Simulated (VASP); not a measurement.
## Na16H (a cell with a defect): relaxation of the atoms with PBEsol

System: Na16H (a cell with a defect).

```xyz
17
Lattice="8.4600 0.0000 0.0000 0.0000 8.4600 0.0000 0.0000 0.0000 8.4600" Properties=species:S:1:pos:R:3 pbc="T T T"
Na    0.0000    0.0000    0.0000
Na    4.2300    0.0000    0.0000
Na    0.0000    4.2300    0.0000
Na    0.0000    0.0000    4.2300
Na    2.1150    2.1150    2.1150
Na    4.2300    4.2300    0.0000
Na    4.2300    0.0000    4.2300
Na    6.3450    2.1150    2.1150
Na    0.0000    4.2300    4.2300
Na    2.1150    6.3450    2.1150
Na    2.1150    2.1150    6.3450
Na    4.2300    4.2300    4.2300
Na    6.3450    6.3450    2.1150
Na    6.3450    2.1150    6.3450
Na    2.1150    6.3450    6.3450
Na    6.3450    6.3450    6.3450
H     0.9236    6.3445   -0.0192
```

```
Program                : VASP 6.6.1
Task                   : relaxation of the atoms
Functional             : PBEsol
Potentials or basis    : VASP PAW PBE potentials, release 64 (Na_pv, H)
Cutoff                 : 520 eV
k mesh                 : 2 × 2 × 2
Occupations            : fermi-dirac, width 0.15 eV
Spin                   : no spin polarisation
Dipole correction      : no
Further INCAR settings : LREAL = Auto; ALGO = Normal; EDIFF = 1e-07; IBRION = 2; EDIFFG = -0.08; NSW = 45
```

```
Energy gained by relaxing    : 1.4 meV/atom
Ionic steps                  : 4
Pressure after relaxing      : -0.3 GPa
Largest force after relaxing : 0.059 eV/Å
Band gap on the k mesh       : zero (an odd number of electrons rules out a gap without spin polarisation)
```

Forces on the atoms (eV/Å):
```
Na   0.008 -0.012 -0.001
Na   0.026  0.007  0.000
Na   0.008  0.012 -0.001
Na  -0.004 -0.005 -0.001
Na   0.005  0.000 -0.006
Na   0.026 -0.007  0.000
Na  -0.019 -0.008  0.000
Na   0.015  0.000 -0.003
Na  -0.004  0.005 -0.001
Na  -0.032  0.000 -0.050
Na   0.005  0.000  0.006
Na  -0.019  0.008  0.000
Na  -0.020  0.000  0.002
Na   0.015  0.000  0.002
Na  -0.028  0.000  0.043
Na  -0.020  0.000 -0.002
H    0.038  0.000  0.011
```

Step by step:
| step | energy change (eV) | largest force (eV/Å) | pressure (GPa) |
| --- | --- | --- | --- |
| 1 | 0.0000 | 0.1625 | -0.32 |
| 2 | -0.0035 | 0.1532 | -0.32 |
| 3 | -0.0126 | 0.1248 | -0.30 |
| 4 | -0.0243 | 0.0590 | -0.28 |

Final structure:
```cif
data_structure
_symmetry_space_group_name_H-M 'P 1'
_symmetry_Int_Tables_number 1
_cell_length_a 8.4600
_cell_length_b 8.4600
_cell_length_c 8.4600
_cell_angle_alpha 90.000
_cell_angle_beta 90.000
_cell_angle_gamma 90.000
_cell_volume 605.50
loop_
_atom_site_label
_atom_site_type_symbol
_atom_site_fract_x
_atom_site_fract_y
_atom_site_fract_z
_atom_site_occupancy
Na1 Na 0.00293 0.99541 0.99993 1
Na2 Na 0.50158 0.00015 0.00001 1
Na3 Na 0.00291 0.50456 0.99993 1
Na4 Na 0.99941 0.00026 0.49994 1
Na5 Na 0.25065 0.25000 0.25027 1
Na6 Na 0.50158 0.49985 0.00001 1
Na7 Na 0.49979 0.00059 0.49999 1
Na8 Na 0.75015 0.25000 0.25051 1
Na9 Na 0.99941 0.49974 0.49994 1
Na10 Na 0.24480 0.75000 0.24233 1
Na11 Na 0.25064 0.25000 0.74971 1
Na12 Na 0.49980 0.49941 0.49999 1
Na13 Na 0.74904 0.75000 0.24981 1
Na14 Na 0.75016 0.25000 0.74947 1
Na15 Na 0.24502 0.75000 0.75717 1
Na16 Na 0.74912 0.75000 0.75028 1
H1 H 0.11220 0.74998 0.99843 1
```

Levels at points of the mesh, in eV from the Fermi level:
```tsv
k point	band 53	band 54	band 55	band 56	band 57	band 58	band 59	band 60
(0.00, 0.00, 0.00)	-0.96	-0.96	-0.93	-0.13	0.87	0.88	0.88	0.89
(0.50, 0.00, 0.00)	-0.45	-0.45	-0.44	-0.44	-0.43	-0.41	0.54	1.37
(0.00, 0.50, 0.00)	-0.45	-0.45	-0.44	-0.44	-0.43	-0.42	0.59	1.36
(0.00, 0.00, 0.50)	-0.45	-0.45	-0.44	-0.44	-0.43	-0.41	0.57	1.36
(0.50, 0.50, 0.00)	-1.15	0.05	0.07	0.07	0.07	0.07	0.08	0.08
(0.00, 0.50, 0.50)	-1.17	0.05	0.07	0.07	0.07	0.08	0.08	0.09
(0.50, 0.00, 0.50)	-1.16	0.05	0.06	0.07	0.07	0.07	0.08	0.09
(0.50, 0.50, 0.50)	-1.49	-1.48	-1.47	-1.45	0.22	2.29	2.32	2.32
```

It took 3.8 min on 4 MPI ranks on AMD EPYC 9R45 96-Core Processor (Zen 5), on a shared host, peak memory 0.43 GiB a rank.

Caveat: the k points lie up to 0.37 Å⁻¹ apart, too coarse for converged energies and pressures of a metal; the PAW data sets were made with another functional, which shifts forces and pressure a little; the relaxation stopped at a loose force limit of 0.08 eV/Å, so its end isn't a converged minimum.
